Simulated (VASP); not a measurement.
Write the native input for VASP 6.6.1 that does the following.

```yaml
Task: single point
Functional: LDA
Potentials_or_basis: VASP PAW LDA potentials, release 64 (S, W_sv)
Cutoff: 400 eV
k_mesh: 12 × 12 × 1
Occupations: gaussian, width 0.03 eV
Spin: no spin polarisation
Dipole_correction: yes
Further_INCAR_settings: ALGO = Normal; EDIFF = 1e-06; NBANDS = 20; NELMDL = -8
```

The structure of WS2 lies in POSCAR:

```
WS2
1.0
    3.1258067499      0.0000000000      0.0000000000
   -1.5629033749      2.7070280527      0.0000000000
    0.0000000000      0.0000000000     30.0800000023
S W
2 1
Direct
    0.6666666667      0.3333333333      0.2330324662
    0.6666666667      0.3333333333      0.3367813636
    0.3333333333      0.6666666667      0.2849069149
```

These files were run (other wordings do the same):

INCAR

```
SYSTEM = WS2
PREC = Accurate
ENCUT = 400
EDIFF = 1E-6
ISMEAR = 0
SIGMA = 0.03
LREAL = .FALSE.
LASPH = .TRUE.
NELM = 120
ALGO = Normal
ISIF = 2
LWAVE = .FALSE.
LCHARG = .FALSE.
LDIPOL = .TRUE.
IDIPOL = 3
DIPOL = 0.5 0.5 0.285
NBANDS = 20
GGA_COMPAT = .FALSE.
NELMDL = -8
```

KPOINTS

```
regular mesh
0
G
  12 12 1
  0 0 0
```

Potentials or basis: VASP PAW LDA potentials, release 64 (S, W_sv).

Run with:

```console
$ cat potpaw_LDA.64/S/POTCAR potpaw_LDA.64/W_sv/POTCAR > POTCAR
$ mpirun -np 1 vasp_std > vasp.out
```

Results of the run:

| Item | Value |
| --- | --- |
| Largest force | 0.049 eV/Å |
| Band gap on the k mesh | 2.00 eV |

Caveat: spin-orbit coupling is left out, which moves the levels of the heavy elements.

Run time: 98 s on 1 thread of Intel Xeon 8481C (shared host), peak memory 0.24 GiB.
